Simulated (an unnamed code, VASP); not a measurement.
Ta in VASP and in the unnamed code

File POSCAR:

```
Ta
1.0
   -1.5522032000      1.6512800000      1.6512800000
    1.5522032000     -1.6512800000      1.6512800000
    1.5522032000      1.6512800000     -1.6512800000
Ta
1
Direct
    0.0000000000      0.0000000000      0.0000000000
```

The input INCAR.step1:

```
PREC = Accurate ; ENCUT = 520
ISMEAR = 0 ; SIGMA = 0.15
LREAL = False ; LASPH = True
NELM = 100 ; NBANDS = 12
GGA = PE ; ALGO = Normal
EDIFF = 1E-4 ; LWAVE = True
LCHARG = False
```

File INCAR.step2:

```
PREC = Accurate ; ENCUT = 520
EDIFF = 1E-6 ; ISMEAR = 0
SIGMA = 0.15 ; LREAL = False
LASPH = True ; NELM = 100
ALGO = Normal ; ISIF = 2
LWAVE = False ; LCHARG = False
METAGGA = R2SCAN ; LMIXTAU = True
NBANDS = 12 ; ISTART = 1
```

Contents of KPOINTS:

```
regular mesh
0
Gamma
  20 20 20
```

Input for the unnamed code:

```yaml
crystal:
  lattice:
    - [-1.5522032, 1.65128, 1.65128]
    - [1.5522032, -1.65128, 1.65128]
    - [1.5522032, 1.65128, -1.65128]
  atoms:
    - { symbol: Ta, position: [0.0, 0.0, 0.0] }
basis:
  ecutwfc: 500
kpoints:
  mp_grid: { grid: [20, 20, 20] }
hamiltonian:
  xc: r2scan
scf:
  occupations: { method: gaussian, width: 0.15 }
output:
  forces: true
  stress: true
  eigenvalues: true
  write_density: true
  write_potential: true
  elf: true
  volumetric_format: npy
```

Change from the starting cell: strain -0.0600 x Voigt [1, 0, 0, 0, 0, 0], atoms carried along.

Alike in both runs: task single point; functional r2SCAN; k mesh 20 × 20 × 20; occupations gaussian, width 0.15 eV; no spin polarisation.

```csv
,VASP,unnamed code
version,VASP 6.6.1,unnamed code
potentials or method,"VASP PAW PBE potentials, release 64 (Ta_pv)","scalar-relativistic, plane waves, PAW"
plane-wave cutoff (eV),520,500
valence electrons in the cell,11,13
```

|  | VASP | unnamed code | unnamed code less VASP |
| --- | --- | --- | --- |
| gap on the k mesh at the Fermi level (eV) | none | none | - |
| pressure (GPa) | 16.0 | 15.1 | -0.87 |
| traceless stress, the component that is largest in VASP (GPa) | 5.13 | 5.17 | +0.043 |

VASP's potentials were made for PBE, not for r2SCAN. A gap of «none» marks a metal or a gap that the smearing closes. VASP's potentials hold 11 valence electrons a cell and the unnamed code's 13, so a difference there can come from the potentials and not from the codes.

Spin-orbit coupling is off throughout.

Run times:

|  | VASP | unnamed code |
| --- | --- | --- |
| wall time | not given | 40 s |
| run on | 1 core | 1 thread |
| processor | Intel Xeon 6975P-C (Granite Rapids) | Intel Xeon at 2.5 GHz (Skylake/Cascade Lake) |
| launch command | `mpirun -np 1 vasp_std > vasp.out` | `dft run input.yaml --threads 1 --pin off --max-ram 2560MiB --backend cpu --events-out ev --progress --plain --runs-dir out` |

Each time is that of a single run on a host shared with other jobs, which can slow it. A run may also have computed things that aren't shown. The unnamed code was a development build. These times show the scale of the cost.
